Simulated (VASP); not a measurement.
Input of a VASP 6.6.1 run:

INCAR

```
PREC = Accurate
ENCUT = 600
EDIFF = 1E-6
ISMEAR = 0
SIGMA = 0.1
LREAL = F
LASPH = T
NELM = 120
ALGO = Normal
ISIF = 2
LWAVE = F
LCHARG = T
GGA = PS
LELF = T
LVHAR = T
NBANDS = 12
GGA_COMPAT = F
```

File KPOINTS:

```
regular mesh
0
Gamma
  26 26 26
```

Contents of POSCAR:

```
Cu
1.0
    0.0000000000      1.7817943807      1.7817943807
    1.7817943807      0.0000000000      1.7817943807
    1.7817943807      1.7817943807      0.0000000000
Cu
1
Direct
    0.0000000000      0.0000000000      0.0000000000
```

Potentials or basis: VASP PAW PBE potentials, release 64 (Cu).

Run with:

```sh
$ cat potpaw_PBE.64/Cu/POTCAR > POTCAR
$ mpirun -np 1 vasp_std > vasp.out
```

Q: What does it give for the band gap on the k mesh?

A: Zero (an odd number of electrons rules out a gap without spin polarisation).

Q: What does it give for the pressure?

A: 0.8 GPa.

Caveat: the PAW data sets were made with another functional, which shifts forces and pressure a little.

Time and hardware: the PBEsol single point behind this took 43 s (wall time) on one MPI rank of Intel Xeon Platinum 8488C (Sapphire Rapids). The host was shared with other jobs.
